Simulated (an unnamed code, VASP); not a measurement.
# Two plane-wave programs on Rh

```xyz
1
Lattice="0.0000 1.9149 1.9149 1.9149 0.0000 1.9149 1.9149 1.9149 0.0000" Properties=species:S:1:pos:R:3 pbc="T T T"
Rh    0.0000    0.0000    0.0000
```

Alike in both runs: functional PBE; k mesh 18 × 18 × 18; occupations gaussian, width 0.1 eV; no spin polarisation.

The unnamed code relaxed the structure, and its values are those at the end. VASP's run is a single point on that final structure, the one shown.

```csv
,VASP,unnamed code
version,VASP 6.6.1,unnamed code
potentials or method,"VASP PAW PBE potentials, release 64 (Rh_pv)","scalar-relativistic, plane waves, PAW"
plane-wave cutoff (eV),500,600
valence electrons in the cell,15,17
```

VASP gave:

```
gap on the k mesh at the Fermi level (eV) : none
pressure (GPa)                            : 0.1
```

Task: Estimate the unnamed code's values.

Result: gap on the k mesh at the Fermi level (eV): none; pressure (GPa): 0.0.

A gap of «none» marks a metal or a gap that the smearing closes. The functional is the same, so the differences come from potentials, cutoffs and numerics. VASP's potentials hold 15 valence electrons a cell and the unnamed code's 17, so a difference there can come from the potentials and not from the codes.

Run times:

|  | unnamed code | VASP |
| --- | --- | --- |
| wall time | 3 s | not given |
| run on | 4 threads | 1 core |
| processor | Intel Xeon 6975P-C (Granite Rapids) | AMD EPYC 9R45 (Zen 5) |
| launch command | `dft run input.yaml --threads 4 --pin off --max-ram 10240MiB --backend cpu --events-out ev --progress --plain --runs-dir out` | `mpirun -np 1 vasp_std > vasp.out` |

Each time is that of a single run on a host shared with other jobs, which can slow it. The unnamed code's time covers its whole relaxation, of 4 steps. The unnamed code was a development build. These times show the scale of the cost.
